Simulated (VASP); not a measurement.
ZrZnN, 3 atoms in the cell. It takes space group P-6m2 (No. 187, hexagonal). Conventional cell: a = 3.385 Å, b = 3.385 Å, c = 4.391 Å, α = 90.00°, β = 90.00°, γ = 120.00°. Within 2.6 Å of Zr (site symmetry -6m2) lie 3 N at 1.95 Å and 2 Zn at 2.20 Å. Within 3.0 Å of Zn (site symmetry -6m2) lie 2 Zr at 2.20 Å and 6 N at 2.94 Å. N (site symmetry -6m2) has 3 Zr at 1.95 Å within 2.6 Å. The cell was generated, and may not be a known phase.

```yaml
Program: VASP 6.6.1
Task: relaxation of cell and atoms
Functional: PBE
Potentials_or_basis: VASP PAW PBE potentials, release 64 (Zr_sv, Zn, N)
Cutoff: 600 eV
k_mesh: 6 × 6 × 4
Occupations: gaussian, width 0.1 eV
Spin: no spin polarisation
Dipole_correction: no
Further_INCAR_settings: ALGO = Normal; EDIFF = 1e-06; IBRION = 2; EDIFFG = -0.04; NSW = 90; ISIF = 3
```

Potentials or basis: VASP PAW PBE potentials, release 64 (Zr_sv, Zn, N).

The run is started by

```bash
$ cat potpaw_PBE.64/Zr_sv/POTCAR potpaw_PBE.64/Zn/POTCAR potpaw_PBE.64/N/POTCAR > POTCAR
$ mpirun -np 1 vasp_std > vasp.out
```

Hardware: 1 thread of AMD EPYC 7R13, on a shared host.

How long does it take, and how much memory?

Run time: 5.2 min on 1 thread of AMD EPYC 7R13, on a shared host, peak memory 0.19 GiB. Counts: scf iterations 99, k points 21, ion steps 11.
